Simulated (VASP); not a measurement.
Set up this calculation in VASP 6.6.1, as the native input.

```yaml
Task: single point
Functional: PBE
Dispersion: D3(BJ)
Potentials_or_basis: VASP PAW PBE potentials, release 64 (Te, Mo_sv)
Cutoff: 500 eV
k_mesh: 10 × 10 × 2
Occupations: gaussian, width 0.05 eV
Spin: collinear spin
Starting_moments: "[0.0, 0.0, 0.0, 0.0, 2.0, 2.0] μB"
Dipole_correction: no
Further_INCAR_settings: ALGO = Normal; EDIFF = 1e-06; NBANDS = 39
```

The structure of Te2Mo lies in POSCAR:

```
Te2Mo
1.0
    3.4964340951      0.0000000000      0.0000000000
   -1.7482170476      3.0280007490      0.0000000000
    0.0000000000      0.0000000000     13.7011346687
Te Mo
4 2
Direct
    0.3333333333      0.6666666667      0.6173445263
    0.6666666667      0.3333333333      0.1173445263
    0.3333333333      0.6666666667      0.8826554737
    0.6666666667      0.3333333333      0.3826554737
    0.3333333333      0.6666666667      0.2500000000
    0.6666666667      0.3333333333      0.7500000000
```

The input as run:

INCAR

```
SYSTEM = Te2Mo
ALGO = Normal
EDIFF = 1E-6
ENCUT = 500
GGA = PE
GGA_COMPAT = .FALSE.
ISIF = 2
ISMEAR = 0
ISPIN = 2
IVDW = 12
LASPH = .TRUE.
LCHARG = .FALSE.
LMAXMIX = 4
LORBIT = 11
LREAL = .FALSE.
LWAVE = .FALSE.
MAGMOM = 0 0 0 0 2 2
NBANDS = 39
NELM = 200
PREC = Accurate
SIGMA = 0.05
```

KPOINTS

```
k-points
0
G
  10 10 2
  0 0 0
```

Potentials or basis: VASP PAW PBE potentials, release 64 (Te, Mo_sv).

Command:

```console
$ cat potpaw_PBE.64/Te/POTCAR potpaw_PBE.64/Mo_sv/POTCAR > POTCAR
$ mpirun -np 1 vasp_std > vasp.out
```

Results of the run:

| Quantity | Value |
| --- | --- |
| Pressure | 0.0 GPa |
| Largest force | 0.010 eV/Å |
| Band gap on the k mesh | 0.59 eV (least direct gap 1.16 eV) |
| Net moment | 0.00 μB per cell |
| Valence electrons inside the program's atomic spheres | Te 3.43; Mo 12.40 |
| Dispersion energy per atom | -0.554 eV |

Caveat: spin-orbit coupling is left out, which moves the levels of the heavy elements.

Run time: 5.2 min on 1 thread of Intel Xeon 8259CL (shared host), peak memory 0.47 GiB.
